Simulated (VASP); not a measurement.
# GaC18 in VASP: single point with PBE

Aim: the single point of GaC18 with PBE.

Everything below comes from runs of VASP 6.6.1. Logs are shortened: lines on timing, memory, paths and dates and some standing lists are left out, and cuts for length are marked.

## 1. The cell of the first run

The cell holds a slab with vacuum, 19 atoms: a = 7.398 Å, b = 7.398 Å, c = 13.000 Å, α = 90.00°, β = 90.00°, γ = 120.00°.

## 2. Single point, PBE, collinear spin, zero start

Contents of INCAR:

```
  PREC = Accurate
  ENCUT = 520
  EDIFF = 1E-7
  ISMEAR = -1
  SIGMA = 0.02
  LREAL = Auto
  LASPH = True
  NELM = 150
  ALGO = Normal
  ISIF = 2
  LWAVE = False
  LCHARG = False
  ISPIN = 2
  MAGMOM = 0 0 0 0 0 0 0 0 0 0 0 0 0 0 0 0 0 0 0
  LORBIT = 11
  GGA = PE
  NBANDS = 62
```

Contents of KPOINTS:

```
Automatic mesh
0
Gamma
  2 2 1
```

Contents of POSCAR:

```
GaC18
1.0
    7.3980000000      0.0000000000      0.0000000000
   -3.6990000000      6.4068560000      0.0000000000
    0.0000000000      0.0000000000     13.0000000000
C Ga
18 1
Direct
   -0.0048250131     -0.0076254250      0.0756238462
    0.2170160548      0.1028120501      0.0759218462
   -0.0054012767      0.3252420532      0.0755282308
    0.2162827513      0.4358999172      0.0769531538
   -0.0048578446      0.6585484362      0.0757846923
    0.2168231900      0.7700948796      0.0760676154
    0.3281246871     -0.0079636564      0.0754630769
    0.5503864271      0.1032529840      0.0758706154
    0.3274344115      0.3245527916      0.0772264615
    0.5502319920      0.4352612264      0.0769622308
    0.3270869439      0.6584385539      0.0770815385
    0.5504379212      0.7708723280      0.0756970769
    0.6622502870     -0.0065315968      0.0758500000
    0.8839902773      0.1033847179      0.0754028462
    0.6619862530      0.3248565287      0.0761434615
    0.8838564330      0.4363430363      0.0753503846
    0.6626971736      0.6589369263      0.0747784615
    0.8854704740      0.7706116697      0.0756854615
    0.5632213195      0.6451006547      0.2479939231
```

Potentials or basis: VASP PAW PBE potentials, release 64 (C, Ga_d).

Started as:

```
$ cat potpaw_PBE.64/C/POTCAR potpaw_PBE.64/Ga_d/POTCAR > POTCAR
$ mpirun -np 1 vasp_std > vasp.out
```

OUTCAR:

```text
PREC = Accurate
   ENCUT = 520
   EDIFF = 1E-7
   ISMEAR = -1
   LREAL = Auto
   LASPH = True
   NELM = 150
   ISIF = 2
   ISPIN = 2
   LORBIT = 11
   GGA = PE

 ion  position               nearest neighbor table
   1  0.995  0.992  0.076-  18 1.42   2 1.42  14 1.42
   2  0.217  0.103  0.076-   9 1.42   1 1.42   7 1.42
   3  0.995  0.325  0.076-   4 1.42  16 1.42  14 1.42
   4  0.216  0.436  0.077-   3 1.42   9 1.43  11 1.43
   5  0.995  0.659  0.076-   6 1.42  18 1.42  16 1.42
   6  0.217  0.770  0.076-   5 1.42  11 1.42   7 1.42
   7  0.328  0.992  0.075-   2 1.42   6 1.42   8 1.42
   8  0.550  0.103  0.076-  15 1.42  13 1.42   7 1.42
   9  0.327  0.325  0.077-   2 1.42   4 1.43  10 1.43
  10  0.550  0.435  0.077-  15 1.42   9 1.43  17 1.43
  11  0.327  0.658  0.077-   6 1.42   4 1.43  12 1.43
  12  0.550  0.771  0.076-  13 1.43  11 1.43  17 1.44  19 2.45
  13  0.662  0.993  0.076-   8 1.42  14 1.42  12 1.43
  14  0.884  0.103  0.075-  13 1.42   3 1.42   1 1.42
  15  0.662  0.325  0.076-   8 1.42  16 1.42  10 1.42
  16  0.884  0.436  0.075-   3 1.42  15 1.42   5 1.42
  17  0.663  0.659  0.075-  18 1.43  10 1.43  12 1.44  19 2.36
  18  0.885  0.771  0.076-   5 1.42   1 1.42  17 1.43
  19  0.563  0.645  0.248-  17 2.36  12 2.45

  LATTYP: Found a hexagonal cell.
 ALAT       =     7.3980000000
 C/A-ratio  =     1.7572316842

  Lattice vectors:

 A1 = (   7.3980000000,   0.0000000000,   0.0000000000)
 A2 = (  -3.6990000000,   6.4068560000,   0.0000000000)
 A3 = (   0.0000000000,   0.0000000000,  13.0000000000)

Analysis of symmetry for initial positions (statically):
=====================================================================
 Subroutine PRICEL returns:
 Original cell was already a primitive cell.

 Routine SETGRP: Setting up the symmetry group for a
 hexagonal supercell.

 Subroutine GETGRP returns: Found  1 space group operations
 (whereof  1 operations were pure point group operations)
 out of a pool of 24 trial point group operations.

The static configuration has the point symmetry C_1 .

Analysis of symmetry for dynamics (positions and initial velocities):
=====================================================================
 Subroutine PRICEL returns:
 Original cell was already a primitive cell.

 Routine SETGRP: Setting up the symmetry group for a
 hexagonal supercell.

 Subroutine GETGRP returns: Found  1 space group operations
 (whereof  1 operations were pure point group operations)
 out of a pool of 24 trial point group operations.

The dynamic configuration has the point symmetry C_1 .

Analysis of structural, dynamic, and magnetic symmetry:
=====================================================================
 Subroutine PRICEL returns:
 Original cell was already a primitive cell.

 Routine SETGRP: Setting up the symmetry group for a
 hexagonal supercell.

 Subroutine GETGRP returns: Found  1 space group operations
 (whereof  1 operations were pure point group operations)
 out of a pool of 24 trial point group operations.

The overall configuration has the point symmetry C_1 .

 Subroutine INISYM returns: Found  1 space group operations
 (whereof  1 operations are pure point group operations),
 and found     1 'primitive' translations

----------------------------------------------------------------------------------------

                                     Primitive cell

  volume of cell :     616.1730

  direct lattice vectors                    reciprocal lattice vectors
     7.398000000  0.000000000  0.000000000     0.135171668  0.078041398  0.000000000
    -3.699000000  6.406856000  0.000000000     0.000000000  0.156082796  0.000000000
     0.000000000  0.000000000 13.000000000     0.000000000  0.000000000  0.076923077

  length of vectors
     7.398000000  7.398000054 13.000000000     0.156082797  0.156082796  0.076923077

  position of ions in fractional coordinates (direct lattice)
     0.995174987  0.992374575  0.075623846
     0.217016055  0.102812050  0.075921846
     0.994598723  0.325242053  0.075528231
     0.216282751  0.435899917  0.076953154
     0.995142155  0.658548436  0.075784692
     0.216823190  0.770094880  0.076067615
[... 11 lines left out ...]
     0.885470474  0.770611670  0.075685462
     0.563221320  0.645100655  0.247993923

  ion indices of the primitive-cell ions
   primitive index   ion index
                 1           1
                 2           2
                 3           3
                 4           4
                 5           5
                 6           6
[... 11 lines left out ...]
                18          18
                19          19

----------------------------------------------------------------------------------------

 KPOINTS: Automatic mesh

Automatic generation of k-mesh.
 Grid dimensions read from file:
 generate k-points for:    2    2    1

 Generating k-lattice:

  Cartesian coordinates                     Fractional coordinates (reciprocal lattice)
     0.067585834  0.039020699  0.000000000     0.500000000 -0.000000000  0.000000000
     0.000000000  0.078041398  0.000000000     0.000000000  0.500000000  0.000000000
     0.000000000  0.000000000  0.076923077     0.000000000  0.000000000  1.000000000

  Length of vectors
     0.078041399  0.078041398  0.076923077

  Shift w.r.t. Gamma in fractional coordinates (k-lattice)
     0.000000000  0.000000000  0.000000000

 Subroutine IBZKPT returns following result:
 ===========================================

 Found      4 irreducible k-points:

 Following reciprocal coordinates:
            Coordinates               Weight
  0.000000  0.000000  0.000000      1.000000
  0.500000  0.000000  0.000000      1.000000
  0.000000  0.500000  0.000000      1.000000
  0.500000  0.500000  0.000000      1.000000
   k-points           NKPTS =      4   k-points in BZ     NKDIM =      4   number of bands    NBANDS=     62
   number of dos      NEDOS =    301   number of ions     NIONS =     19
   total plane-waves  NPLWV = 307328
   dimension x,y,z NGX =    56 NGY =   56 NGZ =   98
   dimension x,y,z NGXF=   112 NGYF=  112 NGZF=  196
   ions per type =              18   1
   NGX,Y,Z   is equivalent  to a cutoff of  12.58, 12.58, 12.53 a.u.
   NGXF,Y,Z  is equivalent  to a cutoff of  25.17, 25.17, 25.06 a.u.
 SYSTEM =  unknown system
   PREC   = accura    normal or accurate (medium, high low for compatibility)
   ISTART =      0    job   : 0-new  1-cont  2-samecut
   ICHARG =      2    charge: 1-file 2-atom 10-const
   ISPIN  =      2    spin polarized calculation?
   LNONCOLLINEAR =      F non collinear calculations
   LSORBIT =      F    spin-orbit coupling
   LASPH  =      T    aspherical Exc in radial PAW
   ENCUT  =  520.0 eV  38.22 Ry    6.18 a.u.  13.76 13.76 24.17*2*pi/ulx,y,z
   NELM   =    150;   NELMIN=  2; NELMDL= -5     # of ELM steps
   EDIFF  = 0.1E-06   stopping-criterion for ELM
   LREAL  =      T    real-space projection
   EDIFFG = 0.1E-05   stopping-criterion for IOM
   NSW    =      0    number of steps for IOM
   IBRION =     -1    ionic relax: 0-MD 1-quasi-New 2-CG
   NFREE  =      0    steps in history (QN), initial steepest desc. (CG)
   ISIF   =      2    stress and relaxation
   ISYM   =      2    0-nonsym 1-usesym 2-fastsym
   POTIM  = 0.5000    time-step for ionic-motion
   TEBEG  =    0.0;   TEEND  =   0.0 temperature during run
   PSTRESS=    0.0 pullay stress
   NELECT =      85.0000    total number of electrons
   NUPDOWN=      -1.0000    fix difference up-down
   EMIN   =  10.00;   EMAX   =-10.00  energy-range for DOS
   EFERMI =   0.00;   METHOD = LEGACY
   ISMEAR =    -1;   SIGMA  =   0.02  broadening in eV -4-tet -1-fermi 0-gaus
   EFERMI_NEDOS =   21; number of points for ismear=-14 and -15
   IALGO  =     38    algorithm
   IMIX   =      4    mixing-type and parameters
     AMIX     =   0.40;   BMIX     =  1.00
     AMIX_MAG =   1.60;   BMIX_MAG =  1.00
  volume/ion in A,a.u.               =      32.43       218.85
  Fermi-wavevector in a.u.,A,eV,Ry     =   0.845889  1.598499  9.735362  0.715529
  Thomas-Fermi vector in A             =   1.961149
   LORBIT       =     11    0 simple, 1 ext, 2 COOP (PROOUT), +10 PAW based schemes
   GGA     = PE    functional components
   LHFCALC =     F    Hartree Fock is set to
   AEXX    =    0.0000 exact exchange contribution
   IVDW    =     0    specifies the selected vdW correction
   LEPSILON=     F    determine dielectric tensor
   LRPA    =     F    only Hartree local field effects (RPA)
 spin polarized calculation
  energy-cutoff  :      520.00
  volume of cell :      616.17
 maximum number of plane-waves:     16651
 NGX is ok and might be reduce to    56

 number of electron      85.0000003 magnetization      -0.0000000

 number of electron      85.0000003 magnetization       0.0000000

 Free energy of the ion-electron system (eV)
  ---------------------------------------------------
  ext. energy  EPLUGINS =         0.00000000
  ---------------------------------------------------
  free energy    TOTEN  =      -167.24459403 eV

  energy without entropy =     -167.24459403  energy(sigma->0) =     -167.24459403

 E-fermi :  -0.7582     XC(G=0):  -3.8299

 val. band max:       -1.2157469275   @ k =   0.0000   0.0000   0.0000
 cond. band min:      -0.3163235589   @ k =   0.5000   0.0000   0.0000
 fundamental gap:      0.8994233686
 Fermi energy:        -0.7581957105

 spin component 1

 k-point     1 :       0.0000    0.0000    0.0000
  band No.  band energies     occupation
      1     -20.7500      1.00000
      2     -18.4233      1.00000
      3     -18.2047      1.00000
      4     -18.1657      1.00000
      5     -18.0558      1.00000
      6     -18.0340      1.00000
[... 46 lines left out ...]
     53       3.6674      0.00000
     54       3.7722      0.00000
[... 169 lines left out ...]
     53       3.5192      0.00000
     54       3.5834      0.00000
 Fermi energy:        -0.7581957105

 spin component 2

 k-point     1 :       0.0000    0.0000    0.0000
  band No.  band energies     occupation
      1     -20.7500      1.00000
      2     -18.4233      1.00000
      3     -18.2047      1.00000
      4     -18.1657      1.00000
      5     -18.0558      1.00000
      6     -18.0340      1.00000
[... 46 lines left out ...]
     53       3.6674      0.00000
     54       3.7722      0.00000
[... 169 lines left out ...]
     53       3.5192      0.00000
     54       3.5835      0.00000
 [bands above 54 left out]

------------------------ aborting loop because EDIFF is reached ----------------------------------------

  FORCE on cell =-STRESS in cart. coord.  units (eV):
  Direction    XX          YY          ZZ          XY          YZ          ZX
  --------------------------------------------------------------------------------------
  -------------------------------------------------------------------------------------
  Total        5.1926924      5.1958873     -0.0881203      0.1109586     -0.2921722     -0.2589080
  in kB       13.5020757     13.5103831     -0.2291310      0.2885154     -0.7597081     -0.6732144
  external PRESSURE =       8.9277759 kB  Pullay stress =       0.0000000 kB

 VOLUME and BASIS-vectors are now :
 -----------------------------------------------------------------------------
  energy-cutoff  :      520.00
  volume of cell :      616.17
      direct lattice vectors                 reciprocal lattice vectors
     7.398000000  0.000000000  0.000000000     0.135171668  0.078041398  0.000000000
    -3.699000000  6.406856000  0.000000000     0.000000000  0.156082796  0.000000000
     0.000000000  0.000000000 13.000000000     0.000000000  0.000000000  0.076923077

 POSITION                                       TOTAL-FORCE (eV/Angst)
 -----------------------------------------------------------------------------------
      3.69151      6.35800      0.98311         0.002402      0.005976     -0.009259
      1.22518      0.65870      0.98698         0.008483      0.001470      0.035036
      6.15497      2.08378      0.98187         0.000510      0.003269      0.045756
     -0.01233      2.79275      1.00039        -0.001540      0.004979     -0.000858
      4.92609      4.21922      0.98520         0.008517      0.013873      0.003814
     -1.24452      4.93389      0.98888         0.006178      0.013438      0.017212
[... 11 lines left out ...]
      3.70022      4.93720      0.98391         0.005927     -0.000577     -0.055618
      1.78048      4.13307      3.22392        -0.112666     -0.129900      0.008506
 -----------------------------------------------------------------------------------
    total drift:                               -0.018254      0.007134      0.006474

  FREE ENERGIE OF THE ION-ELECTRON SYSTEM (eV)
  ---------------------------------------------------
  free  energy   TOTEN  =      -167.2445940261 eV

  energy  without entropy=     -167.2445940260  energy(sigma->0) =     -167.24459403

 total charge

# of ion       s       p       d       tot
------------------------------------------
    1        0.861   1.796   0.000   2.657
    2        0.861   1.799   0.000   2.660
    3        0.861   1.800   0.000   2.661
    4        0.861   1.792   0.000   2.653
    5        0.861   1.798   0.000   2.659
    6        0.861   1.799   0.000   2.660
[... 11 lines left out ...]
   18        0.861   1.796   0.000   2.657
   19        1.219   0.244   9.945  11.408
--------------------------------------------------
tot         16.718  32.537   9.945  59.200

 magnetization (x)

# of ion       s       p       d       tot
------------------------------------------
    1       -0.000  -0.000   0.000  -0.000
    2       -0.000   0.000   0.000   0.000
    3        0.000  -0.000   0.000   0.000
    4        0.000   0.000   0.000   0.000
    5        0.000  -0.000   0.000  -0.000
    6       -0.000  -0.000   0.000  -0.000
[... 11 lines left out ...]
   18        0.000  -0.000   0.000  -0.000
   19        0.000  -0.000  -0.000  -0.000
--------------------------------------------------
tot         -0.000  -0.000  -0.000  -0.000
```

Wall time 16 min (1 thread of Oxide Virtual Turin-like, shared host); peak memory 0.91 GiB.

What came out:

- Free energy: -167.2446 eV
- Largest force: 0.172 eV/Å
- Net moment: 0.00 μB per cell
- Valence electrons inside the program's atomic spheres: C 2.66, 2.65 (each value once); Ga 11.41

Forces on the atoms (eV/Å):
```
C    0.002  0.006 -0.009
C    0.008  0.001  0.035
C    0.001  0.003  0.046
C   -0.002  0.005 -0.001
C    0.009  0.014  0.004
C    0.006  0.013  0.017
C    0.018  0.002  0.034
C    0.011  0.014  0.013
C    0.000  0.002 -0.009
C    0.009  0.010 -0.029
C    0.011  0.011 -0.017
C    0.015  0.003 -0.005
C    0.003  0.003 -0.040
C    0.005  0.008  0.000
C    0.004  0.009  0.002
C   -0.003  0.020  0.019
C    0.009  0.006 -0.012
C    0.006 -0.001 -0.056
Ga  -0.113 -0.130  0.009
```

Levels at points of the mesh, in eV from the Fermi level:
Spin up:
| k point | band 40 | band 41 | band 42 | band 43 | band 44 | band 45 |
| --- | --- | --- | --- | --- | --- | --- |
| (0.00, 0.00, 0.00) | -3.42 | -0.75 | -0.71 | -0.49 | -0.46 | 1.09 |
| (0.50, 0.00, 0.00) | -3.11 | -3.09 | -2.80 | 0.44 | 0.91 | 1.48 |
| (0.00, 0.50, 0.00) | -3.14 | -3.07 | -2.80 | 0.51 | 0.85 | 1.37 |
| (0.50, 0.50, 0.00) | -3.17 | -3.05 | -2.80 | 0.77 | 0.77 | 1.02 |
Spin down:
```tsv
k point	band 40	band 41	band 42	band 43	band 44	band 45
(0.00, 0.00, 0.00)	-3.42	-0.75	-0.71	-0.49	-0.46	1.09
(0.50, 0.00, 0.00)	-3.11	-3.09	-2.80	0.44	0.91	1.48
(0.00, 0.50, 0.00)	-3.14	-3.07	-2.80	0.51	0.85	1.37
(0.50, 0.50, 0.00)	-3.17	-3.05	-2.80	0.77	0.77	1.02
```

Caveat: the k points lie up to 0.49 Å⁻¹ apart; there is no dipole correction, which matters where the two faces differ; no moment was typed at the start, so none could form.
